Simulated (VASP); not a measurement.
The system is CoS.

```xyz
2
Lattice="3.1098 0.0000 0.0000 0.0000 3.1098 0.0000 0.0000 0.0000 3.1098" Properties=species:S:1:pos:R:3 pbc="T T T"
Co    0.0000    0.0000    0.0000
S     1.5549    1.5549    1.5549
```

Base run:

- Program: VASP 6.6.1
- Functional: LDA
- Potentials or basis: VASP PAW LDA potentials, release 64 (Co, S)
- Cutoff: 600 eV
- k mesh: 6 × 6 × 6
- Occupations: gaussian, width 0.05 eV
- Spin: collinear spin, ferromagnetic start
- Starting moments: [1.5, 0.0] μB
- Fixed moment: 1.5 μB
- Hubbard terms: Co d U = 5.0 eV, J = 0.5 eV

Its results: pressure -25.8 GPa; site moments Co +1.79; S -0.12 μB.

The run is repeated on the same cell with these changes: fixed moment from 1.5 μB to 3 μB; moments at the start from [1.5, 0.0] to [2.81, 0.36]. What comes out?

Pressure -7.3 GPa; site moments Co +2.58; S +0.26 μB.

Caveats: the cell stands under tension; the total moment is fixed, so each spin has its own Fermi level and the state may be an excited one; a cell with one magnetic atom can't hold antiferromagnetic order, which such compounds often take.

Run times: of two timed runs behind this (LDA+U single point; inputs of 2 atoms), the shorter needed 32 s of wall time and the longer 39 s, on one MPI rank of Intel Xeon (Emerald Rapids) or Intel Xeon 8481C. Launch command: `mpirun -np 1 vasp_std > vasp.out`. The hosts were shared with other jobs, which can slow a run.
